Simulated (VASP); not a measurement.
Input of a VASP 6.6.1 run:

Contents of INCAR:

```
PREC     = Accurate       # precision mode
ENCUT    = 600            # plane-wave cutoff, eV
EDIFF    = 1E-6           # SCF threshold, eV
ISMEAR   = 0              # smearing method
SIGMA    = 0.1            # smearing width, eV
LREAL    = False          # projectors in reciprocal space
LASPH    = True           # aspherical terms in the spheres
NELM     = 80             # most SCF steps
ALGO     = Fast           # electronic algorithm
ISIF     = 3              # what is computed and relaxed
LWAVE    = False          # write WAVECAR
LCHARG   = False          # write CHGCAR
GGA      = PS             # functional
IBRION   = 2              # ionic algorithm
NSW      = 80             # ionic steps
EDIFFG   = -0.01          # ionic threshold
```

File KPOINTS:

```
regular mesh
0
Gamma
  12 12 12
```

File POSCAR:

```
FeCo3
1.0
    3.5357026200      0.0000000000      0.0000000000
    0.0000000000      3.5357026200      0.0000000000
    0.0000000000      0.0000000000      3.5357026200
Fe Co
1 3
Direct
    0.0000000000      0.0000000000      0.0000000000
    0.5000000000      0.5000000000      0.0000000000
    0.5000000000      0.0000000000      0.5000000000
    0.0000000000      0.5000000000      0.5000000000
```

Potentials or basis: VASP PAW PBE potentials, release 64 (Fe, Co).

Run with:

```console
$ cat potpaw_PBE.64/Fe/POTCAR potpaw_PBE.64/Co/POTCAR > POTCAR
$ mpirun -np 1 vasp_std > vasp.out
```

(1) What does it give for the space group after relaxing (to 0.1 Å)?

(2) Estimate the band gap on the k mesh.

Answers

(1) Pm-3m (No. 221).

(2) zero (an odd number of electrons rules out a gap without spin polarisation).

Caveat: the run has no spin polarisation.

Run time: the PBEsol cell relaxation behind this (4 atoms in its input) took 5.6 min of wall time on one MPI rank of Intel Xeon 6975P-C (Granite Rapids). The host was shared with other jobs, which can slow a run.
